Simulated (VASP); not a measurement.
Runs of VASP 6.6.1 on SbOs (rocksalt type). The structure is that of space group Fm-3m (No. 225), or close to it. The cells are those of the table. 

```tsv
task	cell	k mesh	gap on the mesh (eV)	pressure (GPa)
single point	a = 3.791 Å, angles 60.0°, 2 atoms	13 × 13 × 13	none	(a)
single point	a = 3.029 Å, angles 60.0°, 2 atoms	15 × 15 × 15	none	548.5
relaxation of cell and atoms	relaxed to 540 GPa from a = 3.030 Å, angles 60.0°, 2 atoms	15 × 15 × 15	none	540.0
single point	a = 3.030 Å, angles 60.0°, 2 atoms	15 × 15 × 15	none	546.6
```

Alike in all rows: level PBEsol; potentials or basis VASP PAW PBE potentials, release 64 (Os, Sb); no spin polarisation; cutoff (eV) 600; smearing fermi-dirac 0.05 eV.

Question: Estimate the missing entries.

Answer: (a) 0.3.

Caveats: the PAW data sets were made with another functional, which shifts forces and pressure a little; spin-orbit coupling is left out, which moves the levels of the heavy elements; an odd number of electrons without spin polarisation forces a metal; a magnetic or distorted state may lie lower; the cell stands under pressure (at least some runs); the cell is relaxed towards a set pressure, so the run minimises the enthalpy, not the energy (at least some runs).

A k mesh can miss the band edges, and the runs leave out spin-orbit coupling on Os, Sb.

A gap of «none» marks levels without a gap at the run's occupations.

Wall time of the runs with 2 atoms in the input: PBEsol single point (3 runs), 22 to 82 s each; PBEsol cell relaxation, 50 s. They ran on one MPI rank of various Intel Xeon processors. Launch command: `mpirun -np 1 vasp_std > vasp.out`. The times give a sense of scale, and aren't a controlled comparison. The hosts were shared, so the times are rough.
